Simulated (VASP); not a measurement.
Input of a VASP 6.6.1 run:

The input INCAR:

```
SYSTEM = Al3Si
ALGO = Normal ; DIPOL = 0.5 0.5 0.500
EDIFF = 1E-6 ; ENCUT = 400
GGA = PE ; GGA_COMPAT = .False.
IDIPOL = 3 ; ISIF = 2
ISMEAR = -1 ; LASPH = .True.
LCHARG = .True. ; LDIPOL = .True.
LELF = .True. ; LREAL = .False.
LVACPOTAV = .True. ; LVHAR = .True.
LWAVE = .False. ; NBANDS = 14
NELM = 120 ; NELMDL = -8
PREC = Accurate ; SIGMA = 0.08
```

KPOINTS

```
k-points
0
Gamma
  16 16 1
  0 0 0
```

The input POSCAR:

```
Al3Si
1.0
    2.8574853682      0.0000000000      0.0000000000
   -1.4287426841      2.4746549198      0.0000000000
    0.0000000000      0.0000000000     22.9994000000
Al Si
3 1
Direct
    0.0000000000      0.0000000000      0.3467818715
    0.6666666667      0.3333333333      0.5506078635
    0.0000000000      0.0000000000      0.6532181295
    0.3333333333      0.6666666667      0.4493921349
```

Potentials or basis: VASP PAW PBE potentials, release 64 (Al, Si).

Command:

```sh
$ cat potpaw_PBE.64/Al/POTCAR potpaw_PBE.64/Si/POTCAR > POTCAR
$ mpirun -np 1 vasp_std > vasp.out
```

Problem. What does it give for the band gap on the k mesh?

Solution. Zero (an odd number of electrons rules out a gap without spin polarisation).

Problem. Predict the largest force.

Solution. 0.381 eV/Å.

Forces on the atoms (eV/Å):
```
Al   0.000  0.000  0.302
Al   0.000  0.000 -0.381
Al   0.000  0.000  0.011
Si   0.000  0.000  0.067
```

Time and hardware: the PBE single point behind this (4 atoms in its input) took 1.8 min of wall time on one MPI rank of Intel Xeon 8481C. The host was shared with other jobs, which can slow a run.
